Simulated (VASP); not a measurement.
Ga:

```
CELL_PARAMETERS angstrom
2.21602 -3.79899 0.00000
2.21602 3.79899 0.00000
0.00000 0.00000 4.55550
ATOMIC_POSITIONS crystal
Ga 0.65570 0.34430 0.41540
Ga 0.84430 0.15570 0.91540
Ga 0.34430 0.65570 0.58460
Ga 0.15570 0.84430 0.08460
```

```yaml
Program: VASP 6.6.1
Task: relaxation of cell and atoms
Functional: LDA
Potentials_or_basis: VASP PAW LDA potentials, release 64 (Ga_d)
Cutoff: 600 eV
k_mesh: 10 × 10 × 8
Occupations: gaussian, width 0.1 eV
Spin: no spin polarisation
```

At the start: pressure -2.5 GPa; volume 19.18 Å³/atom.

Problem. Where does the relaxation end?

Solution. Over 48 steps the energy falls by 7.5 meV/atom and the volume is 18.42 Å³/atom (-3.9 %); space group Cmce (No. 64, to 0.1 Å) before and after.

Step by step:
```
step  energy change (eV)  largest force (eV/Å)  pressure (GPa)  volume (Å³)
   1              0.0000                0.0334           -2.48        76.70
   3             -0.0263                0.0150            0.43        73.27
   5             -0.0272                0.0005            0.16        73.39
   7             -0.0281                0.0679            0.32        73.35
   9             -0.0298                0.0090           -0.11        73.77
  11             -0.0298                0.0125           -0.04        73.73
  13             -0.0300                0.0070            0.01        73.71
  15             -0.0300                0.0064           -0.04        73.82
  17             -0.0300                0.0119           -0.09        73.75
  19             -0.0300                0.0074           -0.05        73.75
  21             -0.0300                0.0107           -0.04        73.74
  23             -0.0300                0.0081           -0.03        73.74
  25             -0.0300                0.0057            0.08        73.69
  27             -0.0300                0.0055            0.00        73.69
  29             -0.0301                0.0023           -0.01        73.70
  31             -0.0301                0.0014            0.03        73.69
  33             -0.0301                0.0027           -0.01        73.69
  35             -0.0301                0.0016           -0.11        73.69
  37             -0.0301                0.0035            0.00        73.69
  39             -0.0301                0.0033           -0.01        73.69
  41             -0.0301                0.0039           -0.01        73.70
  43             -0.0301                0.0042           -0.01        73.70
  45             -0.0301                0.0032            0.00        73.69
  47             -0.0301                0.0080            0.00        73.69
  48             -0.0301                0.0017            0.00        73.69
```

Final structure:
```
Ga
1.0
     2.22836   -3.74166    0.00000
     2.22836    3.74166    0.00000
     0.00000    0.00000    4.41907
Ga
4
Direct
  0.65606 0.34394 0.41500
  0.84394 0.15606 0.91500
  0.34394 0.65606 0.58500
  0.15606 0.84394 0.08500
```

Timing: the LDA cell relaxation behind this (4 atoms in its input) took 39 min on one MPI rank of Intel Xeon 6975P-C (Granite Rapids). The command was `mpirun -np 1 vasp_std > vasp.out`. The host was shared with other jobs.
